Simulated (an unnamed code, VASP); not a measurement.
Ta in VASP and in the unnamed code

```
Ta
1.0
    -1.65379    1.65379    1.65379
     1.65379   -1.65379    1.65379
     1.65379    1.65379   -1.65379
Ta
1
Direct
  0.00000 0.00000 0.00000
```

Alike in both runs: functional r2SCAN; k mesh 24 × 24 × 24; occupations fermi-dirac, width 0.15 eV; no spin polarisation.

The unnamed code relaxed the structure, and its values are those at the end. VASP's run is a single point on that final structure, the one shown.

|  | VASP | unnamed code |
| --- | --- | --- |
| version | VASP 6.6.1 | unnamed code |
| potentials or method | VASP PAW PBE potentials, release 64 (Ta_pv) | scalar-relativistic, plane waves, PAW |
| plane-wave cutoff (eV) | 520 | 600 |
| valence electrons in the cell | 11 | 13 |

VASP gave:

- gap on the k mesh at the Fermi level (eV): none
- pressure (GPa): 0.6

Problem. What did the unnamed code give for the same quantities?

Solution. gap on the k mesh at the Fermi level (eV): none; pressure (GPa): 0.0.

VASP's potentials were made for PBE, not for r2SCAN. A gap of «none» marks a metal or a gap that the smearing closes. VASP's potentials hold 11 valence electrons a cell and the unnamed code's 13, so a difference there can come from the potentials and not from the codes.

Neither program's run includes spin-orbit coupling.

Run times:

- unnamed code: 14 s of wall time on 4 threads of an Intel Xeon Platinum 8259CL (Skylake/Cascade Lake), started by `dft run input.yaml --threads 4 --pin off --max-ram 10240MiB --backend cpu --events-out ev --progress --plain --runs-dir out`.

Each run was timed once on a host shared with other jobs, which can slow it. The unnamed code's time covers its whole relaxation, of 4 steps. The unnamed code was a development build. These times show the scale of the cost.
